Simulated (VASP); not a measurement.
A run of VASP 6.6.1 is set up as follows.

File INCAR:

```
PREC     = Accurate       # precision mode
ENCUT    = 520            # plane-wave cutoff, eV
EDIFF    = 1E-6           # SCF threshold, eV
ISMEAR   = -1             # smearing method
SIGMA    = 0.05           # smearing width, eV
LREAL    = F              # projectors in reciprocal space
LASPH    = T              # aspherical terms in the spheres
NELM     = 150            # most SCF steps
ALGO     = Normal         # electronic algorithm
ISIF     = 2              # what is computed and relaxed
LWAVE    = F              # write WAVECAR
LCHARG   = F              # write CHGCAR
ISPIN    = 2              # spin polarisation
MAGMOM   = 1 1 0 0.6 0    # initial moments
LORBIT   = 11             # projections on sites
LMAXMIX  = 4              # l up to which the mixer works
NBANDS   = 40             # bands
```

Contents of KPOINTS:

```
Automatic mesh
0
Gamma
  5 5 4
```

POSCAR

```
NiMoIrPdW
1.0
    4.0656429237      0.0000000000      0.0000000000
   -2.0328214618      3.5209500546      0.0000000000
    0.0000000000      0.0000000000      5.3215490918
Ni Mo Pd Ir W
1 1 1 1 1
Direct
    0.0000000000      0.0000000000      0.0177362951
    0.6666666667      0.3333333333      0.4638483228
    0.3333333333      0.6666666667      0.7464475570
    0.3333333333      0.6666666667      0.2568588413
    0.6666666667      0.3333333333      0.9995489838
```

Potentials or basis: VASP PAW LDA potentials, release 64 (Ni, Mo_sv, Pd, Ir, W_sv).

Command:

```console
$ cat potpaw_LDA.64/Ni/POTCAR potpaw_LDA.64/Mo_sv/POTCAR potpaw_LDA.64/Pd/POTCAR potpaw_LDA.64/Ir/POTCAR potpaw_LDA.64/W_sv/POTCAR > POTCAR
$ mpirun -np 1 vasp_std > vasp.out
```

Problem. What does it give for the net moment?

Solution. 0.00 μB per cell.

Problem. What does it give for the largest force?

Solution. 0.103 eV/Å.

Problem. Estimate the pressure.

Solution. 1.2 GPa.

Forces on the atoms (eV/Å):
```
Ni   0.000  0.000  0.001
Mo   0.000  0.000  0.103
Pd   0.000  0.000 -0.026
Ir   0.000  0.000  0.013
W    0.000  0.000 -0.090
```

Caveat: the moments typed at the start vanished in this run.

Time and hardware: the LDA single point behind this (5 atoms in its input) took 80 s of wall time on one MPI rank of Intel Xeon Platinum 8488C (Sapphire Rapids). The host was shared with other jobs.
